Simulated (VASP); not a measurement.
A run of VASP 6.6.1:

INCAR

```
PREC = Accurate ; ENCUT = 520
EDIFF = 1E-6 ; ISMEAR = 0
SIGMA = 0.03 ; LREAL = Auto
LASPH = T ; NELM = 120
ALGO = Normal ; ISIF = 2
LWAVE = F ; LCHARG = F
GGA = RE ; IVDW = 12
NBANDS = 377 ; GGA_COMPAT = F
NELMDL = -8 ; NCORE = 4
```

KPOINTS

```
regular mesh
0
Gamma
  1 1 1
```

POSCAR

```
Zn36H2CO38
1.0
    9.7500000000      0.0000000000      0.0000000000
    0.0000000000     10.4140000000      0.0000000000
    0.0000000000      0.0000000000     22.0673593120
Zn O C H
36 38 1 2
Direct
    0.1666666700      0.0000000000      0.1132895000
    0.0000000000      0.2500000000      0.1558045100
   -0.0012334300      0.0017715300      0.2425084800
    0.1661074800      0.2548831200      0.2822723500
    0.1592724700      0.0029920300      0.3704860900
    0.0000915300      0.2712972600      0.3989524600
    0.1666666700      0.5000000000      0.1132895000
    0.0000000000      0.7500000000      0.1558045100
   -0.0005651500      0.5041335200      0.2424771700
    0.1689985600      0.7529365100      0.2839927600
    0.1646950200      0.5060009500      0.3730583100
    0.0016878300      0.7696302100      0.4010017200
    0.5000000000      0.0000000000      0.1132895000
    0.3333333300      0.2500000000      0.1558045100
    0.3332604000      0.0038422700      0.2415179300
    0.5005322900      0.2545816800      0.2822184100
    0.5076258800      0.0026917800      0.3702766700
    0.3335009500      0.2769316500      0.3975006800
    0.5000000000      0.5000000000      0.1132895000
    0.3333333300      0.7500000000      0.1558045100
    0.3333383500      0.5030769200      0.2423494000
    0.4979765700      0.7530812800      0.2836539900
    0.5021274500      0.5060811300      0.3728462800
    0.3336513200      0.7395653200      0.4177546100
    0.8333333300      0.0000000000      0.1132895000
    0.6666666700      0.2500000000      0.1558045100
    0.6681669600      0.0018328500      0.2424781200
    0.8334132200      0.2543184000      0.2827569400
    0.8335214700      0.0015691800      0.3759982100
    0.6664321400      0.2710670900      0.3989053700
    0.8333333300      0.5000000000      0.1132895000
    0.6666666700      0.7500000000      0.1558045100
    0.6672638200      0.5039998000      0.2424564900
    0.8333837900      0.7533373000      0.2836513600
    0.8331470400      0.5038487100      0.3747708600
    0.6645918600      0.7695580600      0.4011669000
    0.1666666700      0.1885000000      0.1132895000
    0.0000000000      0.4385000000      0.1558045100
   -0.0000989500      0.1914613500      0.2432007300
    0.1663869000      0.4442754900      0.2844044600
    0.1682470600      0.1924070000      0.3708602900
    0.0005502400      0.4472531200      0.4127497600
    0.1666666700      0.6885000000      0.1132895000
    0.0000000000      0.9385000000      0.1558045100
    0.0006606200      0.6937456500      0.2435728500
    0.1677868900      0.9441340500      0.2844974100
    0.1690579500      0.6965969500      0.3707503700
    0.0015537900      0.9469090000      0.4146366300
    0.5000000000      0.1885000000      0.1132895000
    0.3333333300      0.4385000000      0.1558045100
    0.3332370300      0.1928778100      0.2431967800
    0.5003104900      0.4439646600      0.2842800200
    0.4984113100      0.1921031500      0.3707729800
    0.3334974700      0.4523408900      0.4121527100
    0.5000000000      0.6885000000      0.1132895000
    0.3333333300      0.9385000000      0.1558045100
    0.3332869900      0.6922988600      0.2425339900
    0.4989743400      0.9442380700      0.2842713900
    0.4982241400      0.6963451600      0.3700828800
    0.3334538100      0.9427558000      0.4112798400
    0.8333333300      0.1885000000      0.1132895000
    0.6666666700      0.4385000000      0.1558045100
    0.6669290800      0.1914885800      0.2431851200
    0.8333700800      0.4442604500      0.2849252800
    0.8333797000      0.1920494500      0.3707488400
    0.6659540700      0.4469696300      0.4127400500
    0.8333333300      0.6885000000      0.1132895000
    0.6666666700      0.9385000000      0.1558045100
    0.6664179600      0.6936001800      0.2434314300
    0.8334283400      0.9437735200      0.2859448500
    0.8332354500      0.6944140400      0.3720186200
    0.6653826400      0.9470035900      0.4144929800
    0.3447604500      0.7475916200      0.5035254100
    0.3646168200      0.6493523400      0.5935703400
    0.3536783000      0.6453263200      0.5385739800
    0.3504733200      0.5515346200      0.5138717400
    0.3346067100      0.9600611800      0.4547011300
```

Potentials or basis: VASP PAW PBE potentials, release 64 (Zn, O, C, H).

Run with:

```bash
$ cat potpaw_PBE.64/Zn/POTCAR potpaw_PBE.64/O/POTCAR potpaw_PBE.64/C/POTCAR potpaw_PBE.64/H/POTCAR > POTCAR
$ mpirun -np 4 vasp_gam > vasp.out
```

Hardware: 4 MPI ranks on Intel(R) Xeon(R) Platinum 8375C CPU @ 2.90GHz (Ice Lake) (shared host).

Q: How long does it take, and how much memory?

A: Wall time 9.9 min on 4 MPI ranks on Intel(R) Xeon(R) Platinum 8375C CPU @ 2.90GHz (Ice Lake), on a shared host, peak memory 0.65 GiB a rank. Counts: scf iterations 38, k points 1.
